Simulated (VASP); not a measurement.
Al3Ni4F: single point with PBEsol

Slab: Al3Ni4F, a slab with vacuum.

```xyz
8
Lattice="2.8622 0.0000 0.0000 0.0000 2.8622 0.0000 0.0000 0.0000 27.5865" Properties=species:S:1:pos:R:3 pbc="T T T"
Ni    1.4311    1.4311    8.5000
Ni    1.4311    1.4311   11.3622
Ni    1.4311    1.4311   14.1770
Ni    1.4311    1.4311   16.8860
Al    0.0000    0.0000    9.9311
Al    0.0000    0.0000   12.7603
Al    0.0000    0.0000   15.6163
F     1.4311    1.4311   18.5791
```

```yaml
Program: VASP 6.6.1
Task: single point
Functional: PBEsol
Potentials_or_basis: VASP PAW PBE potentials, release 64 (Ni, Al, F)
Cutoff: 520 eV
k_mesh: 10 × 10 × 1
Occupations: gaussian, width 0.1 eV
Spin: no spin polarisation
```

- Largest force: 1.052 eV/Å
- Band gap on the k mesh: zero (band 28 reaches -0.41 eV, above the bottom of band 29 at -1.10 eV)

Forces on the atoms (eV/Å):
```
Ni   0.000  0.000  0.700
Ni   0.000  0.000  0.341
Ni   0.000  0.000  0.002
Ni   0.000  0.000 -0.094
Al   0.000  0.000 -1.052
Al   0.000  0.000 -0.003
Al   0.000  0.000  0.002
F    0.000  0.000  0.104
```

Levels at points of the mesh, in eV from the Fermi level:
| k point | band 24 | band 25 | band 26 | band 27 | band 28 | band 29 | band 30 | band 31 | band 32 | band 33 |
| --- | --- | --- | --- | --- | --- | --- | --- | --- | --- | --- |
| (0.00, 0.00, 0.00) | -0.87 | -0.66 | -0.54 | -0.40 | -0.40 | 0.32 | 1.97 | 3.78 | 4.92 | 6.07 |
| (0.50, 0.00, 0.00) | -0.80 | -0.76 | -0.74 | -0.69 | -0.29 | -0.19 | -0.08 | 0.42 | 2.06 | 3.56 |
| (0.50, 0.50, 0.00) | -0.58 | -0.16 | 0.06 | 0.39 | 0.39 | 1.55 | 1.81 | 2.15 | 2.32 | 2.32 |

Wall time 10 min on 1 thread of Intel Xeon 6975P-C, on a shared host, peak memory 0.44 GiB.

Caveat: the PAW data sets were made with another functional, which shifts forces and pressure a little; the run has no spin polarisation. With open d or f shells a metallic result of PBEsol can be an artefact of self-interaction; +U or a hybrid may open a gap.
